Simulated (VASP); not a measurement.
# TaBiO: single point with PBE

The system is TaBiO.

```xyz
3
Lattice="2.5288 1.4600 2.8508 -2.5288 1.4600 2.8508 0.0000 -2.9200 2.8508" Properties=species:S:1:pos:R:3 pbc="T T T"
Ta    0.0000    0.0000    0.9924
Bi    0.0000    0.0000    4.3245
O     0.0000    0.0000    7.7649
```

The cell was generated, and may not be a known phase.

```yaml
Program: VASP 6.6.1
Task: single point
Functional: PBE
Potentials_or_basis: VASP PAW PBE potentials, release 64 (Ta_pv, Bi_d, O)
Cutoff: 600 eV
k_mesh: 4 × 4 × 4
Occupations: gaussian, width 0.15 eV
Spin: no spin polarisation
Dipole_correction: no
Further_INCAR_settings: ALGO = Normal; EDIFF = 1e-06; NBANDS = 23
```

```json
{"Pressure": "0.5 GPa", "Largest force": "0.304 eV/Å", "Band gap on the k mesh": "zero (bands 16 and 17 overlap by 0.83 eV)"}
```

Forces on the atoms (eV/Å):
```
Ta   0.000  0.000  0.290
Bi   0.000  0.000  0.014
O    0.000  0.000 -0.304
```

Stress tensor (GPa, compression positive):
```
-0.06  0.00  0.00
 0.00 -0.06  0.00
 0.00  0.00  1.76
```

Levels at points of the mesh, in eV from the Fermi level:
```
           k point  band 14  band 15  band 16  band 17  band 18  band 19
(0.00, 0.00, 0.00)    -1.46    -1.46     0.94     1.18     1.18     2.04
(0.50, 0.00, 0.00)    -3.52    -1.41    -0.53     1.12     1.18     1.67
(0.50, 0.50, 0.00)    -2.04    -1.99    -1.04     0.18     0.58     1.34
(0.50, 0.50, 0.50)    -3.77    -2.67    -2.67     1.04     1.04     1.55
```

It took 24 s on 1 thread of Intel Xeon 8481C, with other jobs on the host, peak memory 0.22 GiB.

Caveat: the k points lie up to 0.40 Å⁻¹ apart, too coarse for converged energies and pressures of a metal; spin-orbit coupling is left out, which moves the levels of the heavy elements.
